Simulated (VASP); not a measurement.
ZnS, 4 atoms in the cell. The structure is hexagonal, space group P6_3mc (No. 186). Conventional cell: a = 3.782 Å, b = 3.782 Å, c = 6.240 Å, α = 90.00°, β = 90.00°, γ = 120.00°. Zn (site symmetry 3m) has 4 S at 2.32 to 2.33 Å within 3.1 Å. Within 3.1 Å of S (site symmetry 3m) lie 4 Zn at 2.32 to 2.33 Å.  This cell differs from its parent crystal: z stretched by +0.5 %, x and y held.

* Program: VASP 6.6.1
* Task: relaxation of the atoms
* Functional: PBEsol
* Potentials or basis: VASP PAW PBE potentials, release 64 (Zn, S)
* Cutoff: 520 eV
* k mesh: 8 × 8 × 4
* Occupations: gaussian, width 0.01 eV
* Spin: no spin polarisation
* Dipole correction: no
* Further INCAR settings: ALGO = Normal; EDIFF = 1e-06; IBRION = 2; EDIFFG = -0.002; NSW = 50

Potentials or basis: VASP PAW PBE potentials, release 64 (Zn, S).

Command:

```sh
$ cat potpaw_PBE.64/Zn/POTCAR potpaw_PBE.64/S/POTCAR > POTCAR
$ mpirun -np 1 vasp_std > vasp.out
```

Hardware: 1 thread of AMD EPYC 9R45 96-Core Processor (Zen 5) (shared host).

**Question.** How long does it take, and how much memory?

**Answer.** Wall time 31 s on 1 thread of AMD EPYC 9R45 96-Core Processor (Zen 5) (shared host), peak memory 0.18 GiB. Counts: scf iterations 21, k points 30, ion steps 3.
